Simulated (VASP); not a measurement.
Runs of VASP 6.6.1 on Te. The structure is that of space group P3_221 (No. 154), or close to it. The cells are those of the table. 

```csv
cell,k mesh,smearing,gap on the mesh (eV),pressure (GPa),largest force (eV/Å)
"a = 4.859, b = 4.859, c = 5.522 Å, angles 90.0, 90.0, 120.0°, 3 atoms",6 × 6 × 4,gaussian 0.1 eV,0.77,7.0,2.67
"a = 4.748, b = 4.748, c = 5.395 Å, angles 90.0, 90.0, 120.0°, 3 atoms",6 × 6 × 4,gaussian 0.1 eV,0.81,12.1,3.87
"a = 4.859, b = 4.859, c = 5.522 Å, angles 90.0, 90.0, 120.0°, 3 atoms",6 × 6 × 6,gaussian 0.02 eV,0.77,7.0,2.67
"a = 4.748, b = 4.748, c = 5.395 Å, angles 90.0, 90.0, 120.0°, 3 atoms",9 × 9 × 6,gaussian 0.02 eV,(a),12.1,3.87
```

Alike in all rows: task single point; level PBEsol; potentials or basis VASP PAW PBE potentials, release 64 (Te); no spin polarisation; cutoff (eV) 520.

**Question.** Estimate the missing entries.

**Answer.** (a) 0.79.

Caveats: the PAW data sets were made with another functional, which shifts forces and pressure a little; spin-orbit coupling is left out, which moves the levels of the heavy elements; the stress differs along the axes, from 5 to 11 GPa (at least some runs); the stress differs along the axes, from 9 to 18 GPa (at least some runs).

A k mesh can miss the band edges, and the runs leave out spin-orbit coupling on Te.

Timing: 4 timed runs behind this (PBEsol single point; inputs of 3 atoms) took 24 to 48 s of wall time each, on one MPI rank of AMD EPYC 9R14 (Zen 4). Launch command: `mpirun -np 1 vasp_std > vasp.out`. The hosts were shared, so the times are rough.
